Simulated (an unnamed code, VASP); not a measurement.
Ge in VASP and in the unnamed code

```xyz
4
Lattice="0.0000 2.8947 5.0502 2.6493 0.0000 5.0502 2.6493 2.8947 0.0000" Properties=species:S:1:pos:R:3 pbc="T T T"
Ge    2.6493    2.8947    7.8684
Ge    2.6493    2.8947    2.2321
Ge    2.6493    1.5833    5.0502
Ge    2.6493    4.2061    5.0502
```

Alike in both runs: task single point; functional revPBE; k mesh 12 × 12 × 12; occupations gaussian, width 0.1 eV; no spin polarisation.

|  | VASP | unnamed code |
| --- | --- | --- |
| version | VASP 6.6.1 | unnamed code |
| potentials or method | VASP PAW PBE potentials, release 64 (Ge_d) | scalar-relativistic, plane waves, PAW |
| plane-wave cutoff (eV) | 500 | 450 |
| valence electrons in the cell | 56 | 56 |

```csv
,VASP,unnamed code,unnamed code less VASP
gap on the k mesh at the Fermi level (eV),none,none,-
pressure (GPa),1.0,1.2,+0.16
rms of the force components (eV/Å),0.005,0.005,+0.0001
```

VASP's potentials were made for PBE, not for revPBE. Atom by atom the forces differ by 0.000 eV/Å (rms over components). A gap of «none» marks a metal or a gap that the smearing closes.

Cost of the runs:

- unnamed code: 36 s of wall time on 1 thread of an Intel Xeon Platinum 8259CL (Skylake/Cascade Lake), started by `dft run input.yaml --threads 1 --pin off --max-ram 2560MiB --backend cpu --events-out ev --progress --plain --runs-dir out`.

Each time is that of a single run on a host shared with other jobs, which can slow it. A time includes anything else that the run computed. The unnamed code was a development build.
